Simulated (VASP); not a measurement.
# Sn2TeO (P6_3/mmc) in VASP: a series of runs

Runs on Sn2TeO. Level: PBE. Tasks: single point.

Program: VASP 6.6.1. These are calculated values, not measurements. Logs are shortened: lines on timing, memory, paths and dates and some standing lists are left out, and cuts for length are marked.

## (1) The cell of the first run

It takes space group P6_3/mmc (No. 194, hexagonal). The conventional cell has a = 4.794 Å, b = 4.794 Å, c = 9.639 Å, α = 90.00°, β = 90.00°, γ = 120.00°. Sn (site symmetry 3m) has 3 Te at 2.90 Å and 4 Sn at 3.12 to 3.25 Å and 4 O at 3.18 to 3.26 Å within 3.8 Å. Within 3.8 Å of Te (site symmetry -3m) lie 6 Sn at 2.90 Å and 6 O at 3.67 Å. O (site symmetry -6m2) has 8 Sn at 3.18 to 3.26 Å and 6 Te at 3.67 Å within 4.2 Å.

The cell was generated, and may not be a known phase.

## (2) Single point, PBE

The input, INCAR:

```
PREC = Accurate
ENCUT = 520
EDIFF = 1E-6
ISMEAR = 0
SIGMA = 0.1
LREAL = False
LASPH = True
NELM = 80
ALGO = Normal
ISIF = 2
LWAVE = False
LCHARG = False
GGA = PE
NBANDS = 50
```

The input, KPOINTS:

```
Automatic mesh
0
Gamma
  6 6 2
```

The input, POSCAR:

```
Sn2TeO
1.0
    4.7944921600      0.0000000000      0.0000000000
   -2.3972460800      4.1521520100      0.0000000000
    0.0000000000      0.0000000000      9.6392296700
Sn Te O
4 2 2
Direct
    0.6666666700      0.3333333300      0.4117820000
    0.3333333300      0.6666666700      0.5882180000
    0.3333333300      0.6666666700      0.9117820000
    0.6666666700      0.3333333300      0.0882180000
    0.0000000000      0.0000000000      0.0000000000
    0.0000000000      0.0000000000      0.5000000000
    0.6666666700      0.3333333300      0.7500000000
    0.3333333300      0.6666666700      0.2500000000
```

Potentials or basis: VASP PAW PBE potentials, release 64 (Sn_d, Te, O).

The run is started by

```bash
> cat potpaw_PBE.64/Sn_d/POTCAR potpaw_PBE.64/Te/POTCAR potpaw_PBE.64/O/POTCAR > POTCAR
> mpirun -np 1 vasp_std > vasp.out
```

OUTCAR:

```text
PREC = Accurate
   ENCUT = 520
   EDIFF = 1E-6
   ISMEAR = 0
   LREAL = False
   LASPH = True
   NELM = 80
   ISIF = 2
   GGA = PE

 ion  position               nearest neighbor table
   1  0.667  0.333  0.412-   6 2.90   6 2.90   6 2.90   4 3.12   2 3.25   2 3.25   2 3.25
   2  0.333  0.667  0.588-   6 2.90   6 2.90   6 2.90   3 3.12   1 3.25   1 3.25   1 3.25
   3  0.333  0.667  0.912-   5 2.90   5 2.90   5 2.90   2 3.12   4 3.25   4 3.25   4 3.25
   4  0.667  0.333  0.088-   5 2.90   5 2.90   5 2.90   1 3.12   3 3.25   3 3.25   3 3.25
   5  0.000  0.000  0.000-   3 2.90   4 2.90   4 2.90   3 2.90   4 2.90   3 2.90
   6  0.000  0.000  0.500-   1 2.90   2 2.90   1 2.90   2 2.90   1 2.90   2 2.90
   7  0.667  0.333  0.750-
   8  0.333  0.667  0.250-

  LATTYP: Found a hexagonal cell.
 ALAT       =     4.7944921600
 C/A-ratio  =     2.0104798065

  Lattice vectors:

 A1 = (   4.7944921600,   0.0000000000,   0.0000000000)
 A2 = (  -2.3972460800,   4.1521520100,   0.0000000000)
 A3 = (   0.0000000000,   0.0000000000,   9.6392296700)

Analysis of symmetry for initial positions (statically):
=====================================================================
 Subroutine PRICEL returns:
 Original cell was already a primitive cell.

 Routine SETGRP: Setting up the symmetry group for a
 hexagonal supercell.

 Subroutine GETGRP returns: Found 24 space group operations
 (whereof 12 operations were pure point group operations)
 out of a pool of 24 trial point group operations.

The static configuration has the point symmetry D_3d.
 The point group associated with its full space group is D_6h.

Analysis of symmetry for dynamics (positions and initial velocities):
=====================================================================
 Subroutine PRICEL returns:
 Original cell was already a primitive cell.

 Routine SETGRP: Setting up the symmetry group for a
 hexagonal supercell.

 Subroutine GETGRP returns: Found 24 space group operations
 (whereof 12 operations were pure point group operations)
 out of a pool of 24 trial point group operations.

The dynamic configuration has the point symmetry D_3d.
 The point group associated with its full space group is D_6h.

 Subroutine INISYM returns: Found 24 space group operations
 (whereof 12 operations are pure point group operations),
 and found     1 'primitive' translations

----------------------------------------------------------------------------------------

                                     Primitive cell

  volume of cell :     191.8926

  direct lattice vectors                    reciprocal lattice vectors
     4.794492160  0.000000000  0.000000000     0.208572664  0.120419483  0.000000000
    -2.397246080  4.152152010  0.000000000     0.000000000  0.240838967  0.000000000
     0.000000000  0.000000000  9.639229670     0.000000000  0.000000000  0.103742730

  length of vectors
     4.794492160  4.794492161  9.639229670     0.240838967  0.240838967  0.103742730

  position of ions in fractional coordinates (direct lattice)
     0.666666670  0.333333330  0.411782000
     0.333333330  0.666666670  0.588218000
     0.333333330  0.666666670  0.911782000
     0.666666670  0.333333330  0.088218000
     0.000000000  0.000000000  0.000000000
     0.000000000  0.000000000  0.500000000
     0.666666670  0.333333330  0.750000000
     0.333333330  0.666666670  0.250000000

  ion indices of the primitive-cell ions
   primitive index   ion index
                 1           1
                 2           2
                 3           3
                 4           4
                 5           5
                 6           6
                 7           7
                 8           8

----------------------------------------------------------------------------------------

 KPOINTS: Automatic mesh

Automatic generation of k-mesh.
 Grid dimensions read from file:
 generate k-points for:    6    6    2

 Generating k-lattice:

  Cartesian coordinates                     Fractional coordinates (reciprocal lattice)
     0.034762111  0.020069914  0.000000000     0.166666667  0.000000000  0.000000000
     0.000000000  0.040139828  0.000000000     0.000000000  0.166666667  0.000000000
     0.000000000  0.000000000  0.051871365     0.000000000  0.000000000  0.500000000

  Length of vectors
     0.040139828  0.040139828  0.051871365

  Shift w.r.t. Gamma in fractional coordinates (k-lattice)
     0.000000000  0.000000000  0.000000000

 Subroutine IBZKPT returns following result:
 ===========================================

 Found     14 irreducible k-points:

 Following reciprocal coordinates:
            Coordinates               Weight
  0.000000  0.000000  0.000000      1.000000
  0.166667  0.000000  0.000000      6.000000
  0.333333  0.000000  0.000000      6.000000
  0.500000  0.000000  0.000000      3.000000
  0.166667  0.166667  0.000000      6.000000
  0.333333  0.166667  0.000000     12.000000
  0.333333  0.333333  0.000000      2.000000
  0.000000  0.000000  0.500000      1.000000
  0.166667  0.000000  0.500000      6.000000
  0.333333  0.000000  0.500000      6.000000
  0.500000  0.000000  0.500000      3.000000
  0.166667  0.166667  0.500000      6.000000
  0.333333  0.166667  0.500000     12.000000
  0.333333  0.333333  0.500000      2.000000
   k-points           NKPTS =     14   k-points in BZ     NKDIM =     14   number of bands    NBANDS=     50
   number of dos      NEDOS =    301   number of ions     NIONS =      8
   total plane-waves  NPLWV =  93312
   dimension x,y,z NGX =    36 NGY =   36 NGZ =   72
   dimension x,y,z NGXF=    72 NGYF=   72 NGZF=  144
   ions per type =               4   2   2
   NGX,Y,Z   is equivalent  to a cutoff of  12.48, 12.48, 12.42 a.u.
   NGXF,Y,Z  is equivalent  to a cutoff of  24.97, 24.97, 24.84 a.u.
 SYSTEM =  unknown system
   PREC   = accura    normal or accurate (medium, high low for compatibility)
   ISTART =      0    job   : 0-new  1-cont  2-samecut
   ICHARG =      2    charge: 1-file 2-atom 10-const
   ISPIN  =      1    spin polarized calculation?
   LNONCOLLINEAR =      F non collinear calculations
   LSORBIT =      F    spin-orbit coupling
   LASPH  =      T    aspherical Exc in radial PAW
   ENCUT  =  520.0 eV  38.22 Ry    6.18 a.u.   8.91  8.91 17.92*2*pi/ulx,y,z
   NELM   =     80;   NELMIN=  2; NELMDL= -5     # of ELM steps
   EDIFF  = 0.1E-05   stopping-criterion for ELM
   LREAL  =      F    real-space projection
   EDIFFG = 0.1E-04   stopping-criterion for IOM
   NSW    =      0    number of steps for IOM
   IBRION =     -1    ionic relax: 0-MD 1-quasi-New 2-CG
   NFREE  =      0    steps in history (QN), initial steepest desc. (CG)
   ISIF   =      2    stress and relaxation
   ISYM   =      2    0-nonsym 1-usesym 2-fastsym
   POTIM  = 0.5000    time-step for ionic-motion
   TEBEG  =    0.0;   TEEND  =   0.0 temperature during run
   PSTRESS=    0.0 pullay stress
   NELECT =      80.0000    total number of electrons
   NUPDOWN=      -1.0000    fix difference up-down
   EMIN   =  10.00;   EMAX   =-10.00  energy-range for DOS
   EFERMI =   0.00;   METHOD = LEGACY
   ISMEAR =     0;   SIGMA  =   0.10  broadening in eV -4-tet -1-fermi 0-gaus
   EFERMI_NEDOS =   21; number of points for ismear=-14 and -15
   IALGO  =     38    algorithm
   IMIX   =      4    mixing-type and parameters
     AMIX     =   0.40;   BMIX     =  1.00
     AMIX_MAG =   1.60;   BMIX_MAG =  1.00
  volume/ion in A,a.u.               =      23.99       161.87
  Fermi-wavevector in a.u.,A,eV,Ry     =   1.222978  2.311094 20.349908  1.495676
  Thomas-Fermi vector in A             =   2.358106
   LORBIT       =      0    0 simple, 1 ext, 2 COOP (PROOUT), +10 PAW based schemes
   GGA     = PE    functional components
   LHFCALC =     F    Hartree Fock is set to
   AEXX    =    0.0000 exact exchange contribution
   IVDW    =     0    specifies the selected vdW correction
   LEPSILON=     F    determine dielectric tensor
   LRPA    =     F    only Hartree local field effects (RPA)
 non-spin polarized calculation
 Gauss-broadening in eV      SIGMA  =   0.10
  energy-cutoff  :      520.00
  volume of cell :      191.89
 maximum number of plane-waves:      5205
 NGX is ok and might be reduce to    36

 number of electron      79.9999971 magnetization

 Free energy of the ion-electron system (eV)
  ---------------------------------------------------
  ext. energy  EPLUGINS =         0.00000000
  ---------------------------------------------------
  free energy    TOTEN  =       -28.81835038 eV

  energy without entropy =      -28.80117920  energy(sigma->0) =      -28.80976479

 E-fermi :   6.4204     XC(G=0):  -9.8832

 val. band max:        6.4174503088   @ k =   0.0000   0.0000   0.0000
 cond. band min:       6.4677933516   @ k =   0.1667   0.1667   0.0000
 fundamental gap:      0.0503430428
 Fermi energy:         6.4204364282

 k-point     1 :       0.0000    0.0000    0.0000
  band No.  band energies     occupation
      1     -15.3406      2.00000
      2     -15.3406      2.00000
      3     -15.3354      2.00000
      4     -15.3139      2.00000
      5     -15.3139      2.00000
      6     -15.3109      2.00000
[... 42 lines left out ...]
     49      11.2074      0.00000
     50      11.5525      0.00000

 k-point     2 :       0.1667    0.0000    0.0000
  band No.  band energies     occupation
      1     -15.3395      2.00000
      2     -15.3385      2.00000
      3     -15.3264      2.00000
      4     -15.3162      2.00000
      5     -15.3141      2.00000
      6     -15.3083      2.00000
[... 42 lines left out ...]
     49      11.0442      0.00000
     50      11.0784      0.00000

 k-point     3 :       0.3333    0.0000    0.0000
  band No.  band energies     occupation
      1     -15.3373      2.00000
      2     -15.3360      2.00000
      3     -15.3195      2.00000
      4     -15.3132      2.00000
      5     -15.3052      2.00000
      6     -15.3006      2.00000
[... 572 lines left out ...]
     49      11.4334      0.00000
     50      11.4334      0.00000

 k-point    14 :       0.3333    0.3333    0.5000
  band No.  band energies     occupation
      1     -15.3281      2.00000
      2     -15.3281      2.00000
      3     -15.3134      2.00000
      4     -15.3134      2.00000
      5     -15.2955      2.00000
      6     -15.2955      2.00000
[... 42 lines left out ...]
     49      11.5291      0.00000
     50      11.5291      0.00000

------------------------ aborting loop because EDIFF is reached ----------------------------------------

  FORCE on cell =-STRESS in cart. coord.  units (eV):
  Direction    XX          YY          ZZ          XY          YZ          ZX
  --------------------------------------------------------------------------------------
  -------------------------------------------------------------------------------------
  Total       11.6007352     11.6007352     -4.0700218      0.0000000      0.0000000      0.0000000
  in kB       96.8585379     96.8585379    -33.9820151      0.0000000      0.0000000      0.0000000
  external PRESSURE =      53.2450203 kB  Pullay stress =       0.0000000 kB

 VOLUME and BASIS-vectors are now :
 -----------------------------------------------------------------------------
  energy-cutoff  :      520.00
  volume of cell :      191.89
      direct lattice vectors                 reciprocal lattice vectors
     4.794492160  0.000000000  0.000000000     0.208572664  0.120419483  0.000000000
    -2.397246080  4.152152010  0.000000000     0.000000000  0.240838967  0.000000000
     0.000000000  0.000000000  9.639229670     0.000000000  0.000000000  0.103742730

 POSITION                                       TOTAL-FORCE (eV/Angst)
 -----------------------------------------------------------------------------------
      2.39725      1.38405      3.96926         0.000000      0.000000     -1.962820
     -0.00000      2.76810      5.66997        -0.000000     -0.000000      1.962820
     -0.00000      2.76810      8.78888        -0.000000     -0.000000     -1.962820
      2.39725      1.38405      0.85035         0.000000      0.000000      1.962820
      0.00000      0.00000      0.00000        -0.000000      0.000000      0.000000
      0.00000      0.00000      4.81961        -0.000000      0.000000      0.000000
      2.39725      1.38405      7.22942         0.000000     -0.000000      0.000000
     -0.00000      2.76810      2.40981         0.000000      0.000000      0.000000
 -----------------------------------------------------------------------------------
    total drift:                                0.000000     -0.000000      0.000000

  FREE ENERGIE OF THE ION-ELECTRON SYSTEM (eV)
  ---------------------------------------------------
  free  energy   TOTEN  =       -28.8183503767 eV

  energy  without entropy=      -28.8011791979  energy(sigma->0) =      -28.80976479
```

It took 5.5 min on 1 thread of Intel Xeon 8259CL, shared host; peak memory 0.35 GiB.

What came out:

| Quantity | Value |
| --- | --- |
| Free energy | -28.8184 eV |
| Pressure | 5.3 GPa |
| Largest force | 1.963 eV/Å |
| Band gap on the k mesh | zero (bands 40 and 41 overlap by 0.90 eV) |

Forces on the atoms (eV/Å):
```
Sn   0.000  0.000 -1.963
Sn   0.000  0.000  1.963
Sn   0.000  0.000 -1.963
Sn   0.000  0.000  1.963
Te   0.000  0.000  0.000
Te   0.000  0.000  0.000
O    0.000  0.000  0.000
O    0.000  0.000  0.000
```

Stress tensor (GPa, compression positive):
```
 9.69  0.00  0.00
 0.00  9.69  0.00
 0.00  0.00 -3.40
```

Caveat: the stress differs along the axes, from -3 to 10 GPa; spin-orbit coupling is left out, which moves the levels of the heavy elements; forces of over 1 eV/Å act on the atoms, so gaps and moduli don't describe the material at rest.

(Part 1 of 2 ends here.)

The gap in the log of VASP goes by the Fermi energy; the results here count the filled bands.